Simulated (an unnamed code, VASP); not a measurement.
One calculation of Fe, two programs

File INCAR:

```
SYSTEM = Fe
  PREC = Accurate
  ENCUT = 600
  EDIFF = 1E-6
  ISMEAR = -1
  SIGMA = 0.05
  LREAL = .FALSE.
  LASPH = .TRUE.
  NELM = 200
  ALGO = Normal
  ISIF = 2
  LWAVE = .FALSE.
  LCHARG = .FALSE.
  ISPIN = 2
  MAGMOM = 3
  LORBIT = 11
  LMAXMIX = 4
  GGA = PE
  NBANDS = 14
  GGA_COMPAT = .FALSE.
```

KPOINTS

```
Automatic mesh
0
G
  16 16 16
  0 0 0
```

Contents of POSCAR:

```
Fe
1.0
    0.0000000000      1.9223222937      1.9651051623
    1.4834553128      0.0000000000      1.9651051623
    1.4834553128      1.9223222937      0.0000000000
Fe
1
Direct
    0.0000000000      0.0000000000      0.0000000000
```

Input for the unnamed code:

```yaml
crystal:
  lattice:
    - [0.0, 1.9223222937, 1.9651051623]
    - [1.4834553128, 0.0, 1.9651051623]
    - [1.4834553128, 1.9223222937, 0.0]
  atoms:
    - { symbol: Fe, position: [0.0, 0.0, 0.0], spin: 3.0 }
magnetization:
  spin_polarized: true
kpoints:
  mp_grid: { grid: [16, 16, 16] }
  band_path:
    path:
      - [0.0, 0.0, 0.0]
      - [0.5, 0.0, 0.5]
      - [0.5, 0.2435879464, 0.7435879464]
      - [0.5, 0.7564120536, 0.2564120536]
      - [0.5, 0.5, 0.0]
      - [0.9305681546, 0.5, 0.4305681546]
      - [0.0694318454, 0.5, 0.5694318454]
      - [0.0, 0.5, 0.5]
      - [0.0725567626, 0.5725567626, 0.5]
    npoints: 5
scf:
  occupations: { method: fermi_dirac, width: 0.05 }
hamiltonian:
  xc: pbe
  pseudopotentials: { kind: all_electron, lapw: { basis_error: 0.0005 } }
output:
  forces: true
  stress: true
  eigenvalues: true
```

Change from the starting cell: equal xx and yy strain of -1 %.

Alike in both runs: task single point; functional PBE; k mesh 16 × 16 × 16; occupations fermi-dirac, width 0.05 eV; collinear spin.

```csv
,VASP,unnamed code
version,VASP 6.6.1,unnamed code
potentials or method,"VASP PAW PBE potentials, release 64 (Fe), cutoff 600 eV","all-electron LAPW, scalar-relativistic"
```

VASP gave:

```
pressure (GPa)                                                : 3.3
traceless stress, the component that is largest in VASP (GPa) : -5.50
net moment per atom (μB)                                      : 2.19
size of the moment on the site where the two differ most (μB) : 2.18
```

Problem. Estimate the unnamed code's values.

Solution. Pressure (GPa): 3.2; traceless stress, the component that is largest in VASP (GPa): -5.60; net moment per atom (μB): 2.16; size of the moment on the site where the two differ most (μB): 2.21.

Site moments also hang on the region over which each program counts them. The unnamed code ran all-electron here, and VASP with PAW potentials.

Cost of the runs:

|  | unnamed code | VASP |
| --- | --- | --- |
| wall time | 119 s | not given |
| run on | 1 thread | 1 core |
| processor | Arm Neoverse V2 | virtual AMD Turin |
| launch command | `dft run input.yaml --threads 1 --pin off --max-ram 3072MiB --backend cpu --events-out ev --progress --plain --runs-dir out` | `mpirun -np 1 vasp_std > vasp.out` |

Each time is that of a single run on a shared host, so it is rough. A time includes anything else that the run computed. The unnamed code was a development build.
